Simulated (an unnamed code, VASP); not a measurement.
## TiN: VASP beside the unnamed code

File POSCAR:

```
TiN
1.0
    0.0000000000      2.1162032558      2.1162032558
    2.1162032558      0.0000000000      2.1162032558
    2.1162032558      2.1162032558      0.0000000000
Ti N
1 1
Direct
    0.0000000000      0.0000000000      0.0000000000
    0.5000000000      0.5000000000      0.5000000000
```

Contents of INCAR.step1:

```
ALGO = Normal
EDIFF = 1E-5
EDIFFG = -0.005
ENCUT = 660
GGA = PE
GGA_COMPAT = F
IBRION = 2
ISIF = 3
ISMEAR = 0
LASPH = T
LCHARG = F
LREAL = F
LWAVE = T
NELM = 120
NELMIN = 4
NSW = 100
PREC = Accurate
SIGMA = 0.1
```

The input INCAR.step2:

```
ALGO = Normal
EDIFF = 1E-7
EDIFFG = -0.01
ENCUT = 660
GGA_COMPAT = F
IBRION = 2
ISIF = 3
ISMEAR = 0
ISTART = 1
LASPH = T
LCHARG = F
LMIXTAU = T
LREAL = F
LWAVE = F
METAGGA = R2SCAN
NELM = 120
NELMIN = 4
NSW = 80
PREC = Accurate
SIGMA = 0.1
```

File KPOINTS:

```
k-points
0
Gamma
  18 18 18
```

Input for the unnamed code:

```yaml
crystal:
  lattice:
    - [0.0, 2.1162032515, 2.1162032515]
    - [2.1162032515, 0.0, 2.1162032515]
    - [2.1162032515, 2.1162032515, 0.0]
  atoms:
    - { symbol: Ti, position: [0.0, 0.0, 0.0] }
    - { symbol: "N", position: [0.5, 0.5, 0.5] }
basis:
  ecutwfc: 500
kpoints:
  mp_grid: { grid: [18, 18, 18] }
hamiltonian:
  xc: r2scan
scf:
  occupations: { method: gaussian, width: 0.1 }
output:
  forces: true
  stress: true
  eigenvalues: true
relax:
  adjacent_minimum: "off"
  f_tol: 0.01
  max_steps: 60
  cell: { stress_tol: 0.1 }
```

Alike in both runs: task relaxation of cell and atoms; functional r2SCAN; k mesh 18 × 18 × 18; occupations gaussian, width 0.1 eV; no spin polarisation.

|  | VASP | unnamed code |
| --- | --- | --- |
| version | VASP 6.6.1 | unnamed code |
| potentials or method | VASP PAW PBE potentials, release 64 (Ti_sv, N) | scalar-relativistic, plane waves, PAW |
| plane-wave cutoff (eV) | 660 | 500 |
| valence electrons in the cell | 17 | 17 |

The unnamed code gave:

- gap on the k mesh at the Fermi level, each at its own relaxed structure (eV): none
- relaxed volume (Å³/atom): 9.48
- relaxed length of the cell vector where the two differ most in proportion (Å): 2.993

Task: What did VASP give for the same quantities?

Result: gap on the k mesh at the Fermi level, each at its own relaxed structure (eV): none; relaxed volume (Å³/atom): 9.53; relaxed length of the cell vector where the two differ most in proportion (Å): 2.998.

VASP's potentials were made for PBE, not for r2SCAN. A gap of «none» marks a metal or a gap that the smearing closes.

Run times:

- unnamed code: 7.2 s of wall time on 1 thread of a virtual AMD Turin (Zen 5), started by `dft run input.yaml --threads 1 --pin off --max-ram 2560MiB --backend cpu --events-out ev --progress --plain --runs-dir out`.

Each time is that of a single run on a shared host, so it is rough. The unnamed code's time covers its whole relaxation, of 2 steps. The unnamed code was a development build. These times show the scale of the cost.
